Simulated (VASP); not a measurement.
# Te2Mo (P6_3/mmc) in VASP: single point with PBE+D3(BJ)

Aim: the single point of Te2Mo with PBE+D3(BJ).

All numbers are computed with VASP 6.6.1; they aren't measurements. Logs are shortened: lines on timing, memory, paths and dates and some standing lists are left out, and cuts for length are marked.

**1. The cell of the first run**

Symmetry: P6_3/mmc, No. 194, hexagonal system. The conventional cell has a = 3.497 Å, b = 3.497 Å, c = 13.700 Å, α = 90.00°, β = 90.00°, γ = 120.00°. Te (site symmetry 3m) has 3 Mo at 2.72 Å and 10 Te at 3.50 to 3.80 Å within 3.8 Å. Mo (site symmetry -6m2) has 6 Te at 2.72 Å and 6 Mo at 3.50 Å within 3.6 Å.

**2. Single point, PBE+D3(BJ)**

Contents of POSCAR:

```
Te2Mo
1.0
    3.4966035297      0.0000000000      0.0000000000
   -1.7483017649      3.0281474837      0.0000000000
    0.0000000000      0.0000000000     13.6999429115
Te Mo
4 2
Direct
    0.3333333333      0.6666666667      0.6173630724
    0.6666666667      0.3333333333      0.1173630724
    0.3333333333      0.6666666667      0.8826369276
    0.6666666667      0.3333333333      0.3826369276
    0.3333333333      0.6666666667      0.2500000000
    0.6666666667      0.3333333333      0.7500000000
```

Contents of INCAR.step1:

```
SYSTEM = Te2Mo
PREC = Accurate
ENCUT = 400
EDIFF = 1E-6
ISMEAR = 0
SIGMA = 0.02
LREAL = .FALSE.
LASPH = .TRUE.
NELM = 120
ALGO = Normal
ISIF = 2
LWAVE = .FALSE.
LCHARG = .TRUE.
LMAXMIX = 4
GGA = PE
IVDW = 12
NBANDS = 35
GGA_COMPAT = .FALSE.
NEDOS = 2001
LORBIT = 11
```

Contents of KPOINTS.step1:

```
regular mesh
0
G
  9 9 2
  0 0 0
```

Contents of INCAR.step2:

```
SYSTEM = Te2Mo
PREC = Accurate
ENCUT = 400
EDIFF = 1E-6
ISMEAR = -5
SIGMA = 0.02
LREAL = .FALSE.
LASPH = .TRUE.
NELM = 120
ALGO = Normal
ISIF = 2
LWAVE = .FALSE.
LCHARG = .FALSE.
LMAXMIX = 4
GGA = PE
IVDW = 12
LORBIT = 11
NBANDS = 35
NEDOS = 2001
ICHARG = 11
GGA_COMPAT = .FALSE.
```

Contents of KPOINTS.step2:

```
regular mesh
0
G
  14 14 3
  0 0 0
```

Potentials or basis: VASP PAW PBE potentials, release 64 (Te, Mo_sv).

Run with:

```sh
$ cat potpaw_PBE.64/Te/POTCAR potpaw_PBE.64/Mo_sv/POTCAR > POTCAR
$ cp INCAR.step1 INCAR
$ cp KPOINTS.step1 KPOINTS
$ mpirun -np 1 vasp_std > vasp.out
$ cp INCAR.step2 INCAR
$ cp KPOINTS.step2 KPOINTS
$ mpirun -np 1 vasp_std > vasp.out
```

OUTCAR:

```text
SYSTEM = Te2Mo
   PREC = Accurate
   ENCUT = 400
   EDIFF = 1E-6
   ISMEAR = -5
   LREAL = .FALSE.
   LASPH = .TRUE.
   NELM = 120
   ISIF = 2
   GGA = PE
   IVDW = 12
   LORBIT = 11
   ICHARG = 11
 IVDW          = 12

 ion  position               nearest neighbor table
   1  0.333  0.667  0.617-   6 2.72   6 2.72   6 2.72   3 3.63
   2  0.667  0.333  0.117-   5 2.72   5 2.72   5 2.72   4 3.63
   3  0.333  0.667  0.883-   6 2.72   6 2.72   6 2.72   1 3.63
   4  0.667  0.333  0.383-   5 2.72   5 2.72   5 2.72   2 3.63
   5  0.333  0.667  0.250-   2 2.72   4 2.72   2 2.72   4 2.72   2 2.72   4 2.72
   6  0.667  0.333  0.750-   1 2.72   3 2.72   1 2.72   3 2.72   1 2.72   3 2.72

  LATTYP: Found a hexagonal cell.
 ALAT       =     3.4966035297
 C/A-ratio  =     3.9180715786

  Lattice vectors:

 A1 = (   3.4966035297,   0.0000000000,   0.0000000000)
 A2 = (  -1.7483017649,   3.0281474837,   0.0000000000)
 A3 = (   0.0000000000,   0.0000000000,  13.6999429115)

Analysis of symmetry for initial positions (statically):
=====================================================================
 Subroutine PRICEL returns:
 Original cell was already a primitive cell.

 Routine SETGRP: Setting up the symmetry group for a
 hexagonal supercell.

 Subroutine GETGRP returns: Found 24 space group operations
 (whereof 12 operations were pure point group operations)
 out of a pool of 24 trial point group operations.

The static configuration has the point symmetry D_3d.
 The point group associated with its full space group is D_6h.

Analysis of symmetry for dynamics (positions and initial velocities):
=====================================================================
 Subroutine PRICEL returns:
 Original cell was already a primitive cell.

 Routine SETGRP: Setting up the symmetry group for a
 hexagonal supercell.

 Subroutine GETGRP returns: Found 24 space group operations
 (whereof 12 operations were pure point group operations)
 out of a pool of 24 trial point group operations.

The dynamic configuration has the point symmetry D_3d.
 The point group associated with its full space group is D_6h.

 Subroutine INISYM returns: Found 24 space group operations
 (whereof 12 operations are pure point group operations),
 and found     1 'primitive' translations

----------------------------------------------------------------------------------------

                                     Primitive cell

[... 114 lines left out ...]
   EFERMI =   0.00;   METHOD = LEGACY
   ISMEAR =    -5;   SIGMA  =   0.02  broadening in eV -4-tet -1-fermi 0-gaus
   EFERMI_NEDOS =   21; number of points for ismear=-14 and -15
   IALGO  =     38    algorithm
   IMIX   =      4    mixing-type and parameters
     AMIX     =   0.40;   BMIX     =  1.00
     AMIX_MAG =   1.60;   BMIX_MAG =  1.00
  volume/ion in A,a.u.               =      24.18       163.15
  Fermi-wavevector in a.u.,A,eV,Ry     =   1.162952  2.197661 18.401308  1.352458
  Thomas-Fermi vector in A             =   2.299508
   LORBIT       =     11    0 simple, 1 ext, 2 COOP (PROOUT), +10 PAW based schemes
   GGA     = PE    functional components
   LHFCALC =     F    Hartree Fock is set to
   AEXX    =    0.0000 exact exchange contribution
   IVDW    =    12    specifies the selected vdW correction
   LEPSILON=     F    determine dielectric tensor
   LRPA    =     F    only Hartree local field effects (RPA)
 non-spin polarized calculation
 Fermi weights with tetrahedron method with Bloechl corrections
  energy-cutoff  :      400.00
  volume of cell :      145.06
 maximum number of plane-waves:      2652
 NGX is ok and might be reduce to    24

 number of electron      52.0000023 magnetization

 Free energy of the ion-electron system (eV)
  ---------------------------------------------------
  ext. energy  EPLUGINS =         0.00000000
  ---------------------------------------------------
  free energy    TOTEN  =       -35.90448070 eV

  energy without entropy =      -35.90448070  energy(sigma->0) =      -35.90448070

 E-fermi :   8.6331     XC(G=0): -10.6406

 val. band max:        8.6316874658   @ k =   0.0000   0.0000   0.0000
 cond. band min:       9.2601402919   @ k =   0.2143   0.2143   0.0000
 fundamental gap:      0.6284528261
 Fermi energy:         8.6331070890

 k-point     1 :       0.0000    0.0000    0.0000
  band No.  band energies     occupation
      1     -52.2184      2.00000
      2     -52.2184      2.00000
      3     -26.3982      2.00000
      4     -26.3982      2.00000
      5     -26.2574      2.00000
      6     -26.2574      2.00000
[... 901 lines left out ...]
     34      12.6885      0.00000
     35      12.8764      0.00000

 [... further k-points ...]

------------------------ aborting loop because EDIFF is reached ----------------------------------------

 Edisp (eV)   -3.32371

 E8    (eV) :    -1.5315

  FORCE on cell =-STRESS in cart. coord.  units (eV):
  Direction    XX          YY          ZZ          XY          YZ          ZX
  --------------------------------------------------------------------------------------
  -------------------------------------------------------------------------------------
  Total      -0.20768    -0.20768    -0.15102     0.00000     0.00000    -0.00000
  in kB      -2.29384    -2.29384    -1.66802     0.00000     0.00000    -0.00000
  external pressure =       -2.09 kB  Pullay stress =        0.00 kB

 VOLUME and BASIS-vectors are now :
 -----------------------------------------------------------------------------
  energy-cutoff  :      400.00
  volume of cell :      145.06
      direct lattice vectors                 reciprocal lattice vectors
     3.496603530  0.000000000  0.000000000     0.285991818  0.165117453  0.000000000
    -1.748301765  3.028147484  0.000000000     0.000000000  0.330234906  0.000000000
     0.000000000  0.000000000 13.699942912     0.000000000  0.000000000  0.072993005

 POSITION                                       TOTAL-FORCE (eV/Angst)
 -----------------------------------------------------------------------------------
     -0.00000      2.01876      8.45784        -0.000000      0.000000     -0.017586
      1.74830      1.00938      1.60787        -0.000000      0.000000     -0.017586
     -0.00000      2.01876     12.09208        -0.000000     -0.000000      0.017586
      1.74830      1.00938      5.24210        -0.000000      0.000000      0.017586
     -0.00000      2.01876      3.42499        -0.000000      0.000000      0.000000
      1.74830      1.00938     10.27496         0.000000     -0.000000      0.000000
 -----------------------------------------------------------------------------------
    total drift:                               -0.000000      0.000000     -0.000000

  FREE ENERGIE OF THE ION-ELECTRON SYSTEM (eV)
  ---------------------------------------------------
  free  energy   TOTEN  =       -39.2281866220 eV

  energy  without entropy=      -39.2281866220  energy(sigma->0) =      -39.22818662

 total charge

# of ion       s       p       d       tot
------------------------------------------
    1        1.387   1.977   0.067   3.431
    2        1.387   1.977   0.067   3.431
    3        1.387   1.977   0.067   3.431
    4        1.387   1.977   0.067   3.431
    5        2.255   6.148   3.994  12.398
    6        2.255   6.148   3.994  12.398
--------------------------------------------------
tot         10.060  20.207   8.254  38.520
```

OUTCAR.step1:

```text
SYSTEM = Te2Mo
   PREC = Accurate
   ENCUT = 400
   EDIFF = 1E-6
   ISMEAR = 0
   LREAL = .FALSE.
   LASPH = .TRUE.
   NELM = 120
   ISIF = 2
   GGA = PE
[... 1160 lines left out ...]
  ---------------------------------------------------
  free  energy   TOTEN  =       -39.2270905138 eV

  energy  without entropy=      -39.2270905138  energy(sigma->0) =      -39.22709051

 total charge

# of ion       s       p       d       tot
------------------------------------------
    1        1.387   1.978   0.067   3.431
    2        1.387   1.978   0.067   3.431
    3        1.387   1.978   0.067   3.431
    4        1.387   1.978   0.067   3.431
    5        2.255   6.148   3.994  12.397
    6        2.255   6.148   3.994  12.397
--------------------------------------------------
tot         10.059  20.207   8.254  38.521
```

OSZICAR.step1:

```text
N       E                     dE             d eps       ncg     rms          rms(c)
DAV:   1     0.324812761013E+03    0.32481E+03   -0.24121E+04  2056   0.109E+03
DAV:   2    -0.185788756850E+02   -0.34339E+03   -0.33186E+03  2073   0.286E+02
DAV:   3    -0.367294776945E+02   -0.18151E+02   -0.17683E+02  2036   0.564E+01
DAV:   4    -0.371451376394E+02   -0.41566E+00   -0.41412E+00  1966   0.863E+00
DAV:   5    -0.371541925270E+02   -0.90549E-02   -0.90531E-02  2015   0.134E+00    0.221E+01
DAV:   6    -0.363715699850E+02    0.78262E+00   -0.55197E+00  1833   0.128E+01    0.887E+00
DAV:   7    -0.363501558340E+02    0.21414E-01   -0.48109E+00  1756   0.104E+01    0.618E+00
DAV:   8    -0.359040966575E+02    0.44606E+00   -0.10309E+00  1759   0.549E+00    0.280E+00
DAV:   9    -0.359108571595E+02   -0.67605E-02   -0.19252E-01  1954   0.197E+00    0.116E+00
DAV:  10    -0.359031860200E+02    0.76711E-02   -0.32409E-02  1810   0.105E+00    0.384E-01
DAV:  11    -0.359035583006E+02   -0.37228E-03   -0.21678E-03  1919   0.224E-01    0.204E-01
DAV:  12    -0.359034360998E+02    0.12220E-03   -0.32361E-04  1950   0.872E-02    0.155E-01
DAV:  13    -0.359033921268E+02    0.43973E-04   -0.87523E-05  1813   0.483E-02    0.842E-02
DAV:  14    -0.359033882481E+02    0.38787E-05   -0.14429E-05  1996   0.174E-02    0.444E-02
DAV:  15    -0.359033852326E+02    0.30155E-05   -0.33059E-06  1424   0.986E-03    0.207E-02
DAV:  16    -0.359033845927E+02    0.63993E-06   -0.11659E-06   914   0.596E-03
   1 F= -.39227091E+02 E0= -.39227091E+02  d E =-.223280E-16
```

Wall time 2.6 min (1 thread of Intel Xeon 8481C, shared host); peak memory 0.3 GiB.

Results:

* Valence electrons inside the program's atomic spheres: Te 3.43; Mo 12.40
* Dispersion energy per atom: -0.554 eV

Levels at points of the mesh, in eV from the valence-band top:
| k point | band 24 | band 25 | band 26 | band 27 | band 28 | band 29 |
| --- | --- | --- | --- | --- | --- | --- |
| (0.00, 0.00, 0.00) | -1.02 | -0.18 | 0.00 | 2.87 | 2.87 | 3.05 |
| (0.50, 0.00, 0.00) | -1.03 | -0.66 | -0.26 | 1.26 | 1.33 | 1.40 |

Caveat: spin-orbit coupling is left out, which moves the levels of the heavy elements.
